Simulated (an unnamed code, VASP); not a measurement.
Two plane-wave programs on MoS2

Contents of INCAR:

```
SYSTEM = MoS2
PREC     = Accurate       ! precision mode
ENCUT    = 400            ! plane-wave cutoff, eV
EDIFF    = 1E-6           ! SCF threshold, eV
ISMEAR   = 0              ! smearing method
SIGMA    = 0.04           ! smearing width, eV
LREAL    = .False.        ! projectors in reciprocal space
LASPH    = .True.         ! aspherical terms in the spheres
NELM     = 120            ! most SCF steps
ALGO     = Normal         ! electronic algorithm
ISIF     = 2              ! what is computed and relaxed
LWAVE    = .False.        ! write WAVECAR
LCHARG   = .False.        ! write CHGCAR
LDIPOL   = .True.       
IDIPOL   = 3            
DIPOL    = 0.5 0.5 0.376
GGA      = PS             ! functional
IVDW     = 12             ! dispersion correction
NBANDS   = 20             ! bands
GGA_COMPAT= .False.      
NELMDL   = -8
```

KPOINTS

```
regular mesh
0
Gamma
  12 12 1
  0 0 0
```

File POSCAR:

```
MoS2
1.0
    3.1462484848      0.0000000000      0.0000000000
   -1.5731242424      2.7247311145      0.0000000000
    0.0000000000      0.0000000000     24.5200000000
S Mo
2 1
Direct
    0.6666666667      0.3333333333      0.3125947538
    0.6666666667      0.3333333333      0.4391559017
    0.3333333333      0.6666666667      0.3759764377
```

Input for the unnamed code:

```yaml
crystal:
  lattice:
    - [3.1462484848, 0.0, 0.0]
    - [-1.5731242424, 2.7247311145, 0.0]
    - [0.0, 0.0, 24.52]
  atoms:
    - { symbol: S, position: [0.6666666667, 0.3333333333, 0.3125947538] }
    - { symbol: Mo, position: [0.3333333333, 0.6666666667, 0.3759764377] }
    - { symbol: S, position: [0.6666666667, 0.3333333333, 0.4391559017] }
basis:
  ecutwfc: 420
kpoints:
  mp_grid: { grid: [12, 12, 1] }
hamiltonian:
  xc: pbesol
  dispersion: d3bj
  pseudopotentials: { kind: paw, paw: { folder: soft_1 } }
scf:
  occupations: { method: gaussian, width: 0.04 }
  n_extra_bands: 7
  max_iter: 160
output:
  forces: true
  eigenvalues: true
  write_density: true
  write_potential: true
  elf: true
  volumetric_format: npy
efield:
  axis: 3
  dipole_correction: true
```

Alike in both runs: task single point; functional PBEsol; dispersion D3(BJ); k mesh 12 × 12 × 1; occupations gaussian, width 0.04 eV; no spin polarisation.

```csv
,VASP,unnamed code
version,VASP 6.6.1,unnamed code
potentials or method,"VASP PAW PBE potentials, release 64 (S, Mo_sv), cutoff 400 eV","scalar-relativistic, plane waves, PAW"
valence electrons in the cell,26,26
```

The unnamed code gave:

* gap on the k mesh at the Fermi level (eV): 1.78
* least direct gap on the mesh (eV): 1.78
* rms of the force components (eV/Å): 0.038

Problem. Which values does VASP return?

Solution. gap on the k mesh at the Fermi level (eV): 1.78; least direct gap on the mesh (eV): 1.78; rms of the force components (eV/Å): 0.039.

VASP's potentials were made for PBE, not for PBEsol, and the unnamed code warns of the same on its side. The unnamed code's warnings: xc potential rough in thin density.

How long it took:

|  | unnamed code | VASP |
| --- | --- | --- |
| wall time | 3.8 s | not given |
| run on | 2 threads | 1 core |
| processor | Intel Xeon 6975P-C (Granite Rapids) | Intel Xeon 8259CL |
| launch command | `dft run input.yaml --threads 2 --pin off --max-ram 5120MiB --backend cpu --events-out ev --progress --plain --runs-dir out` | `mpirun -np 1 vasp_std > vasp.out` |

Each time is that of a single run on a host shared with other jobs, which can slow it. A time includes anything else that the run computed. The unnamed code was a development build. These times show the scale of the cost.
